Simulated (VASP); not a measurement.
# LiAl72O108 (a cell with a defect) in VASP: further runs, part 2 of 2

VASP 6.6.1. Earlier steps stand in the parts before.

**3. Single point, PBE**

The input, INCAR:

```
PREC = Accurate ; ENCUT = 520
EDIFF = 1E-6 ; ISMEAR = -1
SIGMA = 0.01 ; LREAL = Auto
LASPH = T ; NELM = 80
ALGO = Normal ; ISIF = 2
LWAVE = F ; LCHARG = F
GGA = PE ; NBANDS = 530
NELECT = 866.0 ; LUSENCCL = F
```

The input, KPOINTS:

```
Automatic mesh
0
Gamma
  1 1 1
```

The input, POSCAR:

```
LiAl72O108
1.0
   -7.2118252900     12.4912478100      0.0000000000
  -14.4236505700      0.0000000000      0.0000000000
   -4.8078835200      2.7758328500      8.7484141900
Al O Li
72 108 1
Direct
    0.1178757143      0.1170951901      0.4717626430
    0.0495912892      0.0490447816      0.2783722795
    0.2817762002      0.2846383616      0.2239261834
    0.2156383173      0.2160470635      0.0288228237
    0.1177873695      0.1172920760      0.9719611824
    0.0500510213      0.0487020545      0.7782227558
[... 173 lines left out ...]
    0.9160970630      0.8150393468      0.8754160278
    0.6277316310      0.3388696354     -0.0203079091
```

Potentials or basis: VASP PAW PBE potentials, release 64 (Al, O, Li_sv).

Launch:

```console
$ cat potpaw_PBE.64/Al/POTCAR potpaw_PBE.64/O/POTCAR potpaw_PBE.64/Li_sv/POTCAR > POTCAR
$ mpirun -np 1 vasp_gam > vasp.out
```

Run time: 4.3 min. Hardware: 1 × NVIDIA H100 80GB with 1 thread of AMD EPYC 7R13 (Zen 3), shared host; peak memory 2.2 GiB.

It converged, with:

```
Free energy   : -1356.3342 eV
Largest force : 1.949 eV/Å
```

Levels at points of the mesh, in eV from the Fermi level:
```csv
k point,band 429,band 430,band 431,band 432,band 433,band 434,band 435,band 436,band 437,band 438
"(0.00, 0.00, 0.00)",-0.54,-0.54,-0.43,-0.42,-0.39,5.45,7.33,7.38,7.40,7.44
```

Caveat: the k points lie up to 0.72 Å⁻¹ apart; the cell carries a net charge on a neutralising background, which shifts energy and pressure; the cell is charged against a uniform background, so pressure and absolute levels hang on convention; the cutoff is under 1.25 times the usual one of these potentials, so pressure, stress and relaxed cells hold a basis-set (Pulay) error.

**4. Single point, PBE**

The input, INCAR:

```
ALGO     = Normal         # electronic algorithm
EDIFF    = 1E-7           # SCF threshold, eV
ENCUT    = 520            # plane-wave cutoff, eV
GGA      = PE             # functional
ISIF     = 2              # what is computed and relaxed
ISMEAR   = -1             # smearing method
LASPH    = True           # aspherical terms in the spheres
LCHARG   = False          # write CHGCAR
LREAL    = Auto         
LUSENCCL = False        
LWAVE    = False          # write WAVECAR
NBANDS   = 530            # bands
NELECT   = 866.0        
NELM     = 60             # most SCF steps
PREC     = Accurate       # precision mode
SIGMA    = 0.01           # smearing width, eV
```

The input, KPOINTS:

```
k-points
0
Gamma
  1 1 1
```

The input, POSCAR:

```
LiAl72O108
1.0
   -7.2118252900     12.4912478100      0.0000000000
  -14.4236505700      0.0000000000      0.0000000000
   -4.8078835200      2.7758328500      8.7484141900
Al O Li
72 108 1
Direct
    0.1178778871      0.1170479657      0.4717280081
    0.0495384631      0.0491148456      0.2782140794
    0.2810138500      0.2847874491      0.2245269780
    0.2154941019      0.2161792911      0.0287556115
    0.1180197165      0.1172147612      0.9719300910
    0.0501412142      0.0485728624      0.7781915502
[... 173 lines left out ...]
    0.9159346515      0.8150760608      0.8754868978
    0.5957096752      0.3490349400     -0.0607829017
```

Launch:

```console
$ cat potpaw_PBE.64/Al/POTCAR potpaw_PBE.64/O/POTCAR potpaw_PBE.64/Li_sv/POTCAR > POTCAR
$ mpirun -np 1 vasp_gam > vasp.out
```

Wall time 4.4 min (1 × NVIDIA H100 80GB with 1 thread of AMD EPYC 7R13 (Zen 3), shared host); peak memory 2.2 GiB.

It converged, with:

```
Free energy   : -1355.1579 eV
Largest force : 0.894 eV/Å
```

Levels at points of the mesh, in eV from the Fermi level:
```tsv
k point	band 430	band 431	band 432	band 433	band 434	band 435	band 436	band 437
(0.00, 0.00, 0.00)	-0.51	-0.39	-0.38	-0.35	5.47	7.29	7.39	7.42
```

Caveat: the k points lie up to 0.72 Å⁻¹ apart; the cell carries a net charge on a neutralising background, which shifts energy and pressure; the cell is charged against a uniform background, so pressure and absolute levels hang on convention; the cutoff is under 1.25 times the usual one of these potentials, so pressure, stress and relaxed cells hold a basis-set (Pulay) error.

**5. Single point, PBE**

The input, INCAR:

```
SYSTEM = LiAl72O108
PREC     = Accurate       ! precision mode
ENCUT    = 520            ! plane-wave cutoff, eV
EDIFF    = 1E-6           ! SCF threshold, eV
ISMEAR   = -1             ! smearing method
SIGMA    = 0.01           ! smearing width, eV
LREAL    = Auto         
LASPH    = .TRUE.         ! aspherical terms in the spheres
NELM     = 60             ! most SCF steps
ALGO     = Normal         ! electronic algorithm
ISIF     = 2              ! what is computed and relaxed
LWAVE    = .FALSE.        ! write WAVECAR
LCHARG   = .FALSE.        ! write CHGCAR
GGA      = PE             ! functional
NBANDS   = 530            ! bands
NELECT   = 866.0        
LUSENCCL = .FALSE.
```

The input, KPOINTS:

```
Automatic mesh
0
G
  1 1 1
  0 0 0
```

The input, POSCAR:

```
LiAl72O108
1.0
   -7.2118252900     12.4912478100      0.0000000000
  -14.4236505700      0.0000000000      0.0000000000
   -4.8078835200      2.7758328500      8.7484141900
Al O Li
72 108 1
Direct
    0.1182328471      0.1168259173      0.4715443177
    0.0496366015      0.0490928222      0.2780801123
    0.2817040484      0.2843498395      0.2238625147
    0.2157263500      0.2161420738      0.0284947643
    0.1183073878      0.1170091928      0.9719137452
    0.0500867139      0.0483803287      0.7783024274
[... 173 lines left out ...]
    0.9158308727      0.8151390637      0.8755796003
    0.5831509980      0.3691807827     -0.1251179901
```

Potentials or basis: VASP PAW PBE potentials, release 64 (Al, O, Li_sv).

Launch:

```console
$ cat potpaw_PBE.64/Al/POTCAR potpaw_PBE.64/O/POTCAR potpaw_PBE.64/Li_sv/POTCAR > POTCAR
$ mpirun -np 1 vasp_gam > vasp.out
```

OUTCAR:

```text
SYSTEM = LiAl72O108
   PREC = Accurate
   ENCUT = 520
   EDIFF = 1E-6
   ISMEAR = -1
   LREAL = Auto
   LASPH = .TRUE.
   NELM = 60
   ISIF = 2
   GGA = PE
   NELECT = 866.0

 ion  position               nearest neighbor table
   1  0.118  0.117  0.472-  78 1.87  74 1.87  77 1.88  79 1.99 105 1.99 154 1.99   6 2.68  56 2.80
                            24 2.81   8 2.83  26 3.23   2 3.25  10 3.26
   2  0.050  0.049  0.278- 101 1.87  74 1.87 150 1.87  99 1.99 148 1.99  73 1.99   5 2.68  19 2.81
                            67 2.82  51 2.82  17 3.24  49 3.24   1 3.25
   3  0.282  0.284  0.224-  75 1.86 109 1.88  88 1.89  86 1.97  78 1.98 113 1.99   8 2.67  10 2.80
                            26 2.83  34 2.85  28 3.22   4 3.25  12 3.29
[... 933 lines left out ...]
  external PRESSURE =      -0.6025218 kB  Pullay stress =       0.0000000 kB

 VOLUME and BASIS-vectors are now :
 -----------------------------------------------------------------------------
  energy-cutoff  :      520.00
  volume of cell :     1576.20
      direct lattice vectors                 reciprocal lattice vectors
    -7.211825290 12.491247810  0.000000000     0.000000000  0.080056053 -0.025401429
   -14.423650570  0.000000000  0.000000000    -0.069330576 -0.040028027 -0.025401429
    -4.807883520  2.775832850  8.748414190     0.000000000  0.000000000  0.114306431

 POSITION                                       TOTAL-FORCE (eV/Angst)
 -----------------------------------------------------------------------------------
     -4.80486      2.78580      4.12527         0.001292     -0.003982     -0.008027
     -2.40305      1.39193      2.43276        -0.002481      0.003254      0.008479
     -7.20927      4.14024      1.95844         0.005597     -0.003219     -0.006622
     -4.81034      2.77379      0.24928        -0.001559      0.000791      0.008250
     -7.21376      4.17568      8.50270        -0.001509      0.002493     -0.009972
     -4.80102      2.78608      6.80891        -0.001965     -0.000879      0.004582
[... 173 lines left out ...]
    -22.57178     13.87033      7.65993         0.004620      0.000003      0.000644
    -13.73685      9.71281      7.65383        -0.021106     -0.007865     -0.021787
 -----------------------------------------------------------------------------------
    total drift:                               -0.013603     -0.015110      0.046194

  FREE ENERGIE OF THE ION-ELECTRON SYSTEM (eV)
  ---------------------------------------------------
  free  energy   TOTEN  =     -1354.6896664562 eV

  energy  without entropy=    -1354.6896664562  energy(sigma->0) =    -1354.68966646
```

stdout:

```text
Offloading initialized ...    1 GPUs detected
 POSCAR found type information on POSCAR AlO Li
 POSCAR found :  3 types and     181 ions
 scaLAPACK will be used selectively (only on CPU)
 LDA part: xc-table for (Slater+PW92), standard interpolation
 POSCAR, INCAR and KPOINTS ok, starting setup
 FFT: planning ... GRIDC
 FFT: planning ... GRID_SOFT
 FFT: planning ... GRID
 WAVECAR not read
 entering main loop
 the old and the new charge density differ
 old charge density:   867.00000 new  866.00001
    0.738E+01
```

Run time: 3.9 min. Hardware: 1 × NVIDIA H100 80GB with 1 thread of AMD EPYC 7R13 (Zen 3), shared host; peak memory 2.2 GiB.

Results:

```
Free energy   : -1354.6897 eV
Largest force : 0.070 eV/Å
```

Caveat: the k points lie up to 0.72 Å⁻¹ apart; the cell carries a net charge on a neutralising background, which shifts energy and pressure; the cell is charged against a uniform background, so pressure and absolute levels hang on convention; the cutoff is under 1.25 times the usual one of these potentials, so pressure, stress and relaxed cells hold a basis-set (Pulay) error.
